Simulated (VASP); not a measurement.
Runs of VASP 6.6.1 on TePb. The structure is that of space group Fm-3m (No. 225), or close to it. The cells are those of the table. 

| task | cell | k mesh | smearing | gap on the mesh (eV) | pressure (GPa) |
| --- | --- | --- | --- | --- | --- |
| single point | a = 4.381 Å, angles 60.0, 60.0, 90.0°, 2 atoms | 6 × 6 × 6 | gaussian 0.01 eV | 0.35 | 7.0 |
| relaxation of cell and atoms | relaxed to 2 GPa from a = 4.556 Å, angles 60.0, 60.0, 90.0°, 2 atoms | 6 × 6 × 6 | gaussian 0.01 eV | 0.56 | 2.0 |
| single point | a = 4.495 Å, angles 60.0, 60.0, 90.0°, 2 atoms | 6 × 6 × 6 | gaussian 0.01 eV | 0.56 | 2.0 |
| relaxation of cell and atoms | relaxed to 10 GPa from a = 4.556 Å, angles 60.0, 60.0, 90.0°, 2 atoms | 6 × 6 × 6 | gaussian 0.01 eV | 0.23 | 10.0 |
| relaxation of cell and atoms | relaxed to 4 GPa from a = 4.556 Å, angles 60.0, 60.0, 90.0°, 2 atoms | 6 × 6 × 6 | gaussian 0.01 eV | 0.47 | 4.0 |
| relaxation of cell and atoms | relaxed to 7 GPa from a = 4.556 Å, angles 60.0, 60.0, 90.0°, 2 atoms | 6 × 6 × 6 | gaussian 0.01 eV | 0.35 | 7.0 |
| single point | a = 4.556 Å, angles 60.0, 60.0, 90.0°, 2 atoms | 10 × 10 × 10 | fermi-dirac 0.1 eV | 0.65 | 0.0 |
| single point | a = 4.445 Å, angles 60.0, 60.0, 90.0°, 2 atoms | 6 × 6 × 6 | gaussian 0.01 eV | 0.47 | 4.0 |
| single point | a = 4.253 Å, angles 60.0, 60.0, 90.0°, 2 atoms | 6 × 6 × 6 | gaussian 0.01 eV | (b) | (a) |
| single point | a = 4.327 Å, angles 60.0, 60.0, 90.0°, 2 atoms | 6 × 6 × 6 | gaussian 0.01 eV | 0.23 | 10.0 |
| single point | a = 4.634 Å, angles 60.0, 60.0, 90.0°, 2 atoms | 6 × 6 × 6 | gaussian 0.01 eV | 0.75 | -2.1 |
| relaxation of cell and atoms | relaxed to -2 GPa from a = 4.556 Å, angles 60.0, 60.0, 90.0°, 2 atoms | 6 × 6 × 6 | gaussian 0.01 eV | 0.75 | -2.0 |

Alike in all rows: level PBEsol; potentials or basis VASP PAW PBE potentials, release 64 (Te, Pb_d); no spin polarisation; cutoff (eV) 500.

Problem. Fill in the values left out.

Solution. (a) 14.9; (b) 0.06.

Caveats: the PAW data sets were made with another functional, which shifts forces and pressure a little; spin-orbit coupling is left out, which moves the levels of the heavy elements; the cell is relaxed towards a set pressure, so the run minimises the enthalpy, not the energy (at least some runs); the cell stands under pressure (at least some runs).

A k mesh can miss the band edges, and the runs leave out spin-orbit coupling on Pb, Te.

Wall times with 2 atoms in the input: PBEsol single point (7 runs), 6.2 to 27 s each; PBEsol cell relaxation (5 runs), 26 to 48 s each. They ran on one MPI rank of Intel Xeon 6975P-C (Granite Rapids). Launch command: `mpirun -np 1 vasp_std > vasp.out`. This isn't a like-for-like benchmark. The hosts were shared with other jobs.
